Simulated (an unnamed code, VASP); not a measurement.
**BeCdCu3: VASP beside the unnamed code**

```xyz
5
Lattice="4.1311 0.0000 0.0000 0.0000 4.1311 0.0000 0.0000 0.0000 4.1311" Properties=species:S:1:pos:R:3 pbc="T T T"
Be    0.0000    0.0000    0.0000
Cd    2.0655    2.0655    2.0655
Cu    2.0655    0.0000    0.0000
Cu    0.0000    2.0655    0.0000
Cu    0.0000    0.0000    2.0655
```

Change from the starting cell: species swapped into the MgTlF3 type (Pm-3m, No. 221).

Alike in both runs: task relaxation of cell and atoms; functional PBE; k mesh 10 × 10 × 10; occupations gaussian, width 0.1 eV; no spin polarisation.

|  | VASP | unnamed code |
| --- | --- | --- |
| version | VASP 6.6.1 | unnamed code |
| potentials or method | VASP PAW PBE potentials, release 64 (Be, Cd, Cu), cutoff 600 eV | scalar-relativistic, plane waves, PAW |
| valence electrons in the cell | 47 | 79 |

|  | VASP | unnamed code | unnamed code less VASP |
| --- | --- | --- | --- |
| gap on the k mesh at the Fermi level, each at its own relaxed structure (eV) | none | none | - |
| relaxed volume (Å³/atom) | 14.10 | 14.06 | -0.040 |
| relaxed length of the cell vector where the two differ most (Å) | 4.131 | 4.127 | -0.0039 |

A gap of «none» marks a metal or a gap that the smearing closes. VASP's potentials hold 47 valence electrons a cell and the unnamed code's 79, so a difference there can come from the potentials and not from the codes.

Noted on VASP's run: the relaxation stopped at its first step, so nothing moved.

Cost of the runs:

|  | VASP | unnamed code |
| --- | --- | --- |
| wall time | not given | 42 s |
| run on | 1 core | 1 thread |
| processor | Intel Xeon 6975P-C (Granite Rapids) | Arm Neoverse V1 |
| launch command | `mpirun -np 1 vasp_std > vasp.out` | `dft run input.yaml --threads 1 --pin off --max-ram 2560MiB --backend cpu --events-out ev --progress --plain --runs-dir out` |

Each time is that of a single run on a shared host, so it is rough. The unnamed code's time covers its whole relaxation, of 4 steps. The unnamed code was a development build. These times show the scale of the cost.
